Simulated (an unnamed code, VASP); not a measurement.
## CdSe: VASP beside the unnamed code

File INCAR:

```
PREC     = Accurate       # precision mode
ENCUT    = 500            # plane-wave cutoff, eV
EDIFF    = 1E-6           # SCF threshold, eV
ISMEAR   = 0              # smearing method
SIGMA    = 0.02           # smearing width, eV
LREAL    = F              # projectors in reciprocal space
LASPH    = T              # aspherical terms in the spheres
NELM     = 120            # most SCF steps
ALGO     = Normal         # electronic algorithm
ISIF     = 2              # what is computed and relaxed
LWAVE    = F              # write WAVECAR
LCHARG   = T              # write CHGCAR
GGA      = PE             # functional
LELF     = T              # ELF
LVHAR    = T            
NBANDS   = 16             # bands
GGA_COMPAT= F
```

KPOINTS

```
Automatic mesh
0
Gamma
  10 10 10
```

File POSCAR:

```
CdSe
1.0
    0.0000000000      3.0980660513      3.0980660513
    3.0980660513      0.0000000000      3.0980660513
    3.0980660513      3.0980660513      0.0000000000
Cd Se
1 1
Direct
    0.0000000000      0.0000000000      0.0000000000
    0.2500000000      0.2500000000      0.2500000000
```

Input for the unnamed code:

```yaml
crystal:
  lattice:
    - [0.0, 3.0980660513, 3.0980660513]
    - [3.0980660513, 0.0, 3.0980660513]
    - [3.0980660513, 3.0980660513, 0.0]
  atoms:
    - { symbol: Cd, position: [0.0, 0.0, 0.0] }
    - { symbol: Se, position: [0.25, 0.25, 0.25] }
basis:
  ecutwfc: 600.0
kpoints:
  mp_grid: { grid: [10, 10, 10] }
  band_path:
    path:
      - [[0.0, 0.0, 0.0], [-0.5, -0.5, 0.0], [-0.375, -0.375, 0.25]]
      - [[-0.375, 0.0, 0.375], [0.0, 0.0, 0.0], [0.0, 0.0, 0.5], [-0.5, -0.25, 0.25], [-0.5, -0.5, 0.0]]
    npoints: 10
hamiltonian:
  xc: pbe
  pseudopotentials: { kind: paw, paw: { folder: soft_1 } }
scf:
  occupations: { method: gaussian, width: 0.02 }
  n_extra_bands: 7
output:
  forces: true
  stress: true
  eigenvalues: true
```

Alike in both runs: task single point; functional PBE; k mesh 10 × 10 × 10; occupations gaussian, width 0.02 eV; no spin polarisation.

|  | VASP | unnamed code |
| --- | --- | --- |
| version | VASP 6.6.1 | unnamed code |
| potentials or method | VASP PAW PBE potentials, release 64 (Cd, Se) | scalar-relativistic, plane waves, PAW |
| plane-wave cutoff (eV) | 500 | 600 |
| valence electrons in the cell | 18 | 36 |

The unnamed code gave:

* gap on the k mesh at the Fermi level (eV): 0.49
* least direct gap on the mesh (eV): 0.49
* pressure (GPa): 0.0

Problem. What did VASP give for the same quantities?

Solution. gap on the k mesh at the Fermi level (eV): 0.49; least direct gap on the mesh (eV): 0.49; pressure (GPa): 0.2.

VASP's potentials hold 18 valence electrons a cell and the unnamed code's 36, so a difference there can come from the potentials and not from the codes.

Time and hardware:

- unnamed code: 2.7 s of wall time on 4 threads of an Intel Xeon 6975P-C (Granite Rapids), started by `dft run input.yaml --threads 4 --pin off --max-ram 10240MiB --backend cpu --events-out ev --progress --plain --runs-dir out`.

Each time is that of a single run on a shared host, so it is rough. A time includes anything else that the run computed. The unnamed code was a development build.
